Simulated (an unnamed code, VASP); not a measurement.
**One calculation of ScRu3, two programs**

```xyz
4
Lattice="5.1068 0.0000 0.0000 -2.5534 4.4226 0.0000 0.0000 0.0000 2.8449" Properties=species:S:1:pos:R:3 pbc="T T T"
Sc    0.0000    0.0000    1.4225
Ru    2.5534    0.0000    0.0000
Ru   -1.2767    2.2113    0.0000
Ru    1.2767    2.2113    0.0000
```

Alike in both runs: task single point; functional PBE; k mesh 6 × 6 × 6; occupations gaussian, width 0.1 eV; collinear spin.

|  | VASP | unnamed code |
| --- | --- | --- |
| version | VASP 6.6.1 | unnamed code |
| potentials or method | VASP PAW PBE potentials, release 64 (Sc_sv, Ru_pv) | scalar-relativistic, plane waves, PAW |
| plane-wave cutoff (eV) | 500 | 420 |
| valence electrons in the cell | 53 | 59 |

VASP gave:

* gap on the k mesh at the Fermi level (eV): none
* pressure (GPa): 0.3
* traceless stress, the component that is largest in VASP (GPa): 0.10
* net moment per atom (μB): 0.00

Q: What did the unnamed code give for the same quantities?

A: gap on the k mesh at the Fermi level (eV): none; pressure (GPa): 0.2; traceless stress, the component that is largest in VASP (GPa): 0.14; net moment per atom (μB): 0.00.

A gap of «none» marks a metal or a gap that the smearing closes. VASP's potentials hold 53 valence electrons a cell and the unnamed code's 59, so a difference there can come from the potentials and not from the codes. The unnamed code's warnings: seeded moment not kept.

The k mesh is coarse, so the values compare programs but aren't converged.

Run times:

- unnamed code: 15 s of wall time on 1 thread of an Arm Neoverse V1, started by `dft run input.yaml --threads 1 --pin off --max-ram 2560MiB --backend cpu --events-out ev --progress --plain --runs-dir out`.

Each run was timed once on a host shared with other jobs, which can slow it. A time includes anything else that the run computed. The unnamed code was a development build. These times show the scale of the cost.
